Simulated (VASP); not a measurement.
## CaSi2B2: single point with PBE

The system is CaSi2B2.

```xyz
5
Lattice="0.0000 3.9046 0.0000 3.9046 0.0000 0.0000 1.9523 1.9523 -4.5282" Properties=species:S:1:pos:R:3 pbc="T T T"
Ca    0.0000    0.0000    0.0000
B     1.9523    3.9046   -2.2641
B     3.9046    1.9523   -2.2641
Si    1.9523    1.9523   -1.2498
Si    3.9046    3.9046   -3.2784
```

| Item | Value |
| --- | --- |
| Program | VASP 6.6.1 |
| Task | single point |
| Functional | PBE |
| Potentials or basis | VASP PAW PBE potentials, release 64 (Ca_sv, B, Si) |
| Cutoff | 420 eV |
| k mesh | 9 × 9 × 9 |
| Occupations | fermi-dirac, width 0.1 eV |
| Spin | no spin polarisation |
| Dipole correction | no |
| k mesh for the DOS | 14 × 14 × 14 |
| Occupations for the DOS | tetrahedron |
| Further INCAR settings | ALGO = Normal; EDIFF = 1e-06; NBANDS = 20 |

| Property | Result |
| --- | --- |
| Valence electrons inside the program's atomic spheres | Ca 8.21; B 1.70; Si 1.64 |

Levels at points of the mesh, in eV from the Fermi level:
| k point | band 10 | band 11 | band 12 | band 13 | band 14 | band 15 |
| --- | --- | --- | --- | --- | --- | --- |
| (0.00, 0.00, 0.00) | -4.05 | -1.84 | -1.01 | -1.01 | -0.34 | 2.75 |
| (0.50, 0.00, 0.00) | -2.93 | -2.00 | -1.50 | -1.14 | 0.13 | 0.62 |
| (0.50, 0.50, 0.00) | -4.41 | -3.52 | 0.42 | 1.23 | 2.88 | 3.33 |
| (0.00, 0.00, 0.50) | -1.44 | -1.11 | 0.25 | 0.25 | 0.34 | 1.91 |

It used 250 s of CPU time on 1 thread of Intel Xeon 8481C, with other jobs on the host.
